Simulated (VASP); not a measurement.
# HgTe (P3_121) in VASP: further runs

Aim: see how the results for HgTe move with the level of theory and the settings. Levels: PBEsol, LDA. Tasks: single point, relaxation of cell and atoms.

All numbers are computed with VASP 6.6.1; they aren't measurements. Logs are shortened: lines on timing, memory, paths and dates and some standing lists are left out, and cuts for length are marked.

**1. The cell of the first run**

The structure is trigonal, space group P3_121 (No. 152). Conventional cell: a = 4.612 Å, b = 4.612 Å, c = 9.856 Å, α = 90.00°, β = 90.00°, γ = 120.00°. Hg (site symmetry 2) has 6 Te at 2.73 to 3.64 Å within 3.7 Å. Te (site symmetry 2) has 6 Hg at 2.73 to 3.64 Å within 3.7 Å.

**2. Single point, PBEsol**

INCAR reads:

```
SYSTEM = HgTe
  ALGO = Normal
  EDIFF = 1E-7
  ENCUT = 520
  GGA = PS
  ISIF = 2
  ISMEAR = 0
  LASPH = .True.
  LCHARG = .False.
  LREAL = .False.
  LWAVE = .False.
  NBANDS = 36
  NELM = 60
  PREC = Accurate
  SIGMA = 0.02
```

KPOINTS reads:

```
k-points
0
Gamma
  3 3 2
  0 0 0
```

POSCAR reads:

```
HgTe
1.0
    4.6123842994      0.0000000000      0.0000000000
   -2.3061921497      3.9944419753      0.0000000000
    0.0000000000      0.0000000000      9.8556178122
Hg Te
3 3
Direct
    0.3478633881      0.3478633881      0.0000000000
    0.0000000000      0.6521366119      0.6666666667
    0.6521366119      0.0000000000      0.3333333333
    0.4630873180      0.4630873180      0.5000000000
    0.0000000000      0.5369126820      0.1666666667
    0.5369126820      0.0000000000      0.8333333333
```

Potentials or basis: VASP PAW PBE potentials, release 64 (Hg, Te).

Command:

```console
cat potpaw_PBE.64/Hg/POTCAR potpaw_PBE.64/Te/POTCAR > POTCAR
mpirun -np 1 vasp_std > vasp.out
```

OUTCAR:

```text
SYSTEM = HgTe
   EDIFF = 1E-7
   ENCUT = 520
   GGA = PS
   ISIF = 2
   ISMEAR = 0
   LASPH = .True.
   LREAL = .False.
   NELM = 60
   PREC = Accurate

 ion  position               nearest neighbor table
   1  0.348  0.348  0.000-   5 2.73   6 2.73   5 3.14   6 3.14   6 3.64   5 3.64
   2  0.000  0.652  0.667-   6 2.73   4 2.73   6 3.14   4 3.14   6 3.64   4 3.64
   3  0.652  0.000  0.333-   5 2.73   4 2.73   5 3.14   4 3.14   5 3.64   4 3.64
   4  0.463  0.463  0.500-   2 2.73   3 2.73   2 3.14   3 3.14   3 3.64   2 3.64
   5  0.000  0.537  0.167-   3 2.73   1 2.73   3 3.14   1 3.14   3 3.64   1 3.64
   6  0.537  0.000  0.833-   2 2.73   1 2.73   2 3.14   1 3.14   2 3.64   1 3.64

  LATTYP: Found a hexagonal cell.
 ALAT       =     4.6123842994
 C/A-ratio  =     2.1367729080

  Lattice vectors:

 A1 = (   4.6123842994,   0.0000000000,   0.0000000000)
 A2 = (  -2.3061921497,   3.9944419753,   0.0000000000)
 A3 = (   0.0000000000,   0.0000000000,   9.8556178122)

Analysis of symmetry for initial positions (statically):
=====================================================================
 Subroutine PRICEL returns:
 Original cell was already a primitive cell.

 Routine SETGRP: Setting up the symmetry group for a
 hexagonal supercell.

 Subroutine GETGRP returns: Found  6 space group operations
 (whereof  2 operations were pure point group operations)
 out of a pool of 24 trial point group operations.

The static configuration has the point symmetry C_2 .
 The point group associated with its full space group is D_3 .

Analysis of symmetry for dynamics (positions and initial velocities):
=====================================================================
 Subroutine PRICEL returns:
 Original cell was already a primitive cell.

 Routine SETGRP: Setting up the symmetry group for a
 hexagonal supercell.

 Subroutine GETGRP returns: Found  6 space group operations
 (whereof  2 operations were pure point group operations)
 out of a pool of 24 trial point group operations.

The dynamic configuration has the point symmetry C_2 .
 The point group associated with its full space group is D_3 .

 Subroutine INISYM returns: Found  6 space group operations
 (whereof  2 operations are pure point group operations),
 and found     1 'primitive' translations

----------------------------------------------------------------------------------------

                                     Primitive cell

  volume of cell :     181.5789

  direct lattice vectors                    reciprocal lattice vectors
     4.612384299  0.000000000  0.000000000     0.216807606  0.125173930  0.000000000
    -2.306192150  3.994441975  0.000000000     0.000000000  0.250347860  0.000000000
     0.000000000  0.000000000  9.855617812     0.000000000  0.000000000  0.101464973

  length of vectors
     4.612384299  4.612384299  9.855617812     0.250347860  0.250347860  0.101464973

  position of ions in fractional coordinates (direct lattice)
     0.347863388  0.347863388  0.000000000
     0.000000000  0.652136612  0.666666667
     0.652136612  0.000000000  0.333333333
     0.463087318  0.463087318  0.500000000
     0.000000000  0.536912682  0.166666667
     0.536912682  0.000000000  0.833333333

  ion indices of the primitive-cell ions
   primitive index   ion index
                 1           1
                 2           2
                 3           3
                 4           4
                 5           5
                 6           6

----------------------------------------------------------------------------------------

 KPOINTS: k-points

Automatic generation of k-mesh.
 Grid dimensions read from file:
 generate k-points for:    3    3    2

 Generating k-lattice:

  Cartesian coordinates                     Fractional coordinates (reciprocal lattice)
     0.072269202  0.041724643  0.000000000     0.333333333  0.000000000  0.000000000
     0.000000000  0.083449287  0.000000000     0.000000000  0.333333333  0.000000000
     0.000000000  0.000000000  0.050732487     0.000000000  0.000000000  0.500000000

  Length of vectors
     0.083449287  0.083449287  0.050732487

  Shift w.r.t. Gamma in fractional coordinates (k-lattice)
     0.000000000  0.000000000  0.000000000

 Subroutine IBZKPT returns following result:
 ===========================================

 Found      6 irreducible k-points:

 Following reciprocal coordinates:
            Coordinates               Weight
  0.000000  0.000000  0.000000      1.000000
  0.333333  0.000000  0.000000      6.000000
  0.333333  0.333333  0.000000      2.000000
  0.000000  0.000000  0.500000      1.000000
  0.333333  0.000000  0.500000      6.000000
  0.333333  0.333333  0.500000      2.000000
   k-points           NKPTS =      6   k-points in BZ     NKDIM =      6   number of bands    NBANDS=     36
   number of dos      NEDOS =    301   number of ions     NIONS =      6
   total plane-waves  NPLWV = 103680
   dimension x,y,z NGX =    36 NGY =   36 NGZ =   80
   dimension x,y,z NGXF=    72 NGYF=   72 NGZF=  160
   ions per type =               3   3
   NGX,Y,Z   is equivalent  to a cutoff of  12.98, 12.98, 13.49 a.u.
   NGXF,Y,Z  is equivalent  to a cutoff of  25.95, 25.95, 26.99 a.u.
 SYSTEM =  HgTe
   PREC   = accura    normal or accurate (medium, high low for compatibility)
   ISTART =      0    job   : 0-new  1-cont  2-samecut
   ICHARG =      2    charge: 1-file 2-atom 10-const
   ISPIN  =      1    spin polarized calculation?
   LNONCOLLINEAR =      F non collinear calculations
   LSORBIT =      F    spin-orbit coupling
   LASPH  =      T    aspherical Exc in radial PAW
   ENCUT  =  520.0 eV  38.22 Ry    6.18 a.u.   8.58  8.58 18.32*2*pi/ulx,y,z
   NELM   =     60;   NELMIN=  2; NELMDL= -5     # of ELM steps
   EDIFF  = 0.1E-06   stopping-criterion for ELM
   LREAL  =      F    real-space projection
   EDIFFG = 0.1E-05   stopping-criterion for IOM
   NSW    =      0    number of steps for IOM
   IBRION =     -1    ionic relax: 0-MD 1-quasi-New 2-CG
   NFREE  =      0    steps in history (QN), initial steepest desc. (CG)
   ISIF   =      2    stress and relaxation
   ISYM   =      2    0-nonsym 1-usesym 2-fastsym
   POTIM  = 0.5000    time-step for ionic-motion
   TEBEG  =    0.0;   TEEND  =   0.0 temperature during run
   PSTRESS=    0.0 pullay stress
   NELECT =      54.0000    total number of electrons
   NUPDOWN=      -1.0000    fix difference up-down
   EMIN   =  10.00;   EMAX   =-10.00  energy-range for DOS
   EFERMI =   0.00;   METHOD = LEGACY
   ISMEAR =     0;   SIGMA  =   0.02  broadening in eV -4-tet -1-fermi 0-gaus
   EFERMI_NEDOS =   21; number of points for ismear=-14 and -15
   IALGO  =     38    algorithm
   IMIX   =      4    mixing-type and parameters
     AMIX     =   0.40;   BMIX     =  1.00
     AMIX_MAG =   1.60;   BMIX_MAG =  1.00
  volume/ion in A,a.u.               =      30.26       204.23
  Fermi-wavevector in a.u.,A,eV,Ry     =   1.092742  2.064983 16.246511  1.194085
  Thomas-Fermi vector in A             =   2.229013
   LORBIT       =      0    0 simple, 1 ext, 2 COOP (PROOUT), +10 PAW based schemes
   GGA     = PS    functional components
   LHFCALC =     F    Hartree Fock is set to
   AEXX    =    0.0000 exact exchange contribution
   IVDW    =     0    specifies the selected vdW correction
   LEPSILON=     F    determine dielectric tensor
   LRPA    =     F    only Hartree local field effects (RPA)
 non-spin polarized calculation
 Gauss-broadening in eV      SIGMA  =   0.02
  energy-cutoff  :      520.00
  volume of cell :      181.58
 maximum number of plane-waves:      4927
 NGX is ok and might be reduce to    36
   NGX = 17   NGY = 17   NGZ = 37

 number of electron      53.9999998 magnetization

 Free energy of the ion-electron system (eV)
  ---------------------------------------------------
  ext. energy  EPLUGINS =         0.00000000
  ---------------------------------------------------
  free energy    TOTEN  =       -12.72722492 eV

  energy without entropy =      -12.72722492  energy(sigma->0) =      -12.72722492

 E-fermi :   3.9778     XC(G=0):  -9.6519

 val. band max:        3.8400612571   @ k =   0.0000   0.0000   0.5000
 cond. band min:       4.2235814835   @ k =   0.0000   0.0000   0.0000
 fundamental gap:      0.3835202264
 Fermi energy:         3.9777503078

 k-point     1 :       0.0000    0.0000    0.0000
  band No.  band energies     occupation
      1      -8.4200      2.00000
      2      -7.4345      2.00000
      3      -7.4345      2.00000
      4      -3.6003      2.00000
      5      -3.6003      2.00000
      6      -3.3544      2.00000
[... 28 lines left out ...]
     35       8.0973      0.00000
     36       9.0290      0.00000

 k-point     2 :       0.3333    0.0000    0.0000
  band No.  band energies     occupation
      1      -7.9001      2.00000
      2      -7.4115      2.00000
      3      -7.2564      2.00000
      4      -3.6115      2.00000
      5      -3.5781      2.00000
      6      -3.3491      2.00000
[... 28 lines left out ...]
     35       9.5754      0.00000
     36       9.8231      0.00000

 k-point     3 :       0.3333    0.3333    0.0000
  band No.  band energies     occupation
      1      -7.4737      2.00000
      2      -7.3474      2.00000
      3      -7.3474      2.00000
      4      -3.5802      2.00000
      5      -3.5802      2.00000
      6      -3.1801      2.00000
[... 28 lines left out ...]
     35       9.3003      0.00000
     36       9.5130      0.00000

 k-point     4 :       0.0000    0.0000    0.5000
  band No.  band energies     occupation
      1      -8.1422      2.00000
      2      -8.1422      2.00000
      3      -6.9263      2.00000
      4      -3.9445      2.00000
      5      -3.4428      2.00000
      6      -3.4428      2.00000
[... 28 lines left out ...]
     35       8.8123      0.00000
     36       8.8123      0.00000

 k-point     5 :       0.3333    0.0000    0.5000
  band No.  band energies     occupation
      1      -7.7737      2.00000
      2      -7.6792      2.00000
      3      -7.1084      2.00000
      4      -3.8326      2.00000
      5      -3.3800      2.00000
      6      -3.2627      2.00000
[... 28 lines left out ...]
     35       9.3901      0.00000
     36       9.9074      0.00000

 k-point     6 :       0.3333    0.3333    0.5000
  band No.  band energies     occupation
      1      -7.4374      2.00000
      2      -7.4374      2.00000
      3      -7.2908      2.00000
      4      -3.8021      2.00000
      5      -3.2185      2.00000
      6      -3.2185      2.00000
[... 28 lines left out ...]
     35       9.8476      0.00000
     36       9.8476      0.00000

------------------------ aborting loop because EDIFF is reached ----------------------------------------

  FORCE on cell =-STRESS in cart. coord.  units (eV):
  Direction    XX          YY          ZZ          XY          YZ          ZX
  --------------------------------------------------------------------------------------
  -------------------------------------------------------------------------------------
  Total        0.2172363      0.2172363      0.2051905      0.0000000      0.0000000      0.0000000
  in kB        1.9168033      1.9168033      1.8105156      0.0000000      0.0000000      0.0000000
  external PRESSURE =       1.8813741 kB  Pullay stress =       0.0000000 kB

 VOLUME and BASIS-vectors are now :
 -----------------------------------------------------------------------------
  energy-cutoff  :      520.00
  volume of cell :      181.58
      direct lattice vectors                 reciprocal lattice vectors
     4.612384299  0.000000000  0.000000000     0.216807606  0.125173930  0.000000000
    -2.306192150  3.994441975  0.000000000     0.000000000  0.250347860  0.000000000
     0.000000000  0.000000000  9.855617812     0.000000000  0.000000000  0.101464973

 POSITION                                       TOTAL-FORCE (eV/Angst)
 -----------------------------------------------------------------------------------
      0.80224      1.38952      0.00000         0.004001      0.006930      0.000000
     -1.50395      2.60492      6.57041         0.004001     -0.006930      0.000000
      3.00790      0.00000      3.28521        -0.008003     -0.000000     -0.000000
      1.06797      1.84978      4.92781        -0.018428     -0.031918      0.000000
     -1.23822      2.14467      1.64260        -0.018428      0.031918      0.000000
      2.47645      0.00000      8.21301         0.036855      0.000000      0.000000
 -----------------------------------------------------------------------------------
    total drift:                               -0.000001     -0.000002      0.000000

  FREE ENERGIE OF THE ION-ELECTRON SYSTEM (eV)
  ---------------------------------------------------
  free  energy   TOTEN  =       -12.7272249238 eV

  energy  without entropy=      -12.7272249238  energy(sigma->0) =      -12.72722492
```

Wall time 55 s (1 thread of AMD EPYC 7R13 (Zen 3), shared host); peak memory 0.28 GiB.

Results:

```yaml
Free_energy: -12.7272 eV
Pressure: 0.2 GPa
Largest_force: 0.037 eV/Å
Band_gap_on_the_k_mesh: 0.38 eV (least direct gap 0.43 eV)
```

Forces in eV/Å, atoms in the order of the input:
```
Hg   0.004  0.007  0.000
Hg   0.004 -0.007  0.000
Hg  -0.008  0.000  0.000
Te  -0.018 -0.032  0.000
Te  -0.018  0.032  0.000
Te   0.037  0.000  0.000
```

Caveat: the k points lie up to 0.52 Å⁻¹ apart; the PAW data sets were made with another functional, which shifts forces and pressure a little; spin-orbit coupling is left out, which moves the levels of the heavy elements. A k mesh can miss the band edges.

(Continued in part 2 of 2.)
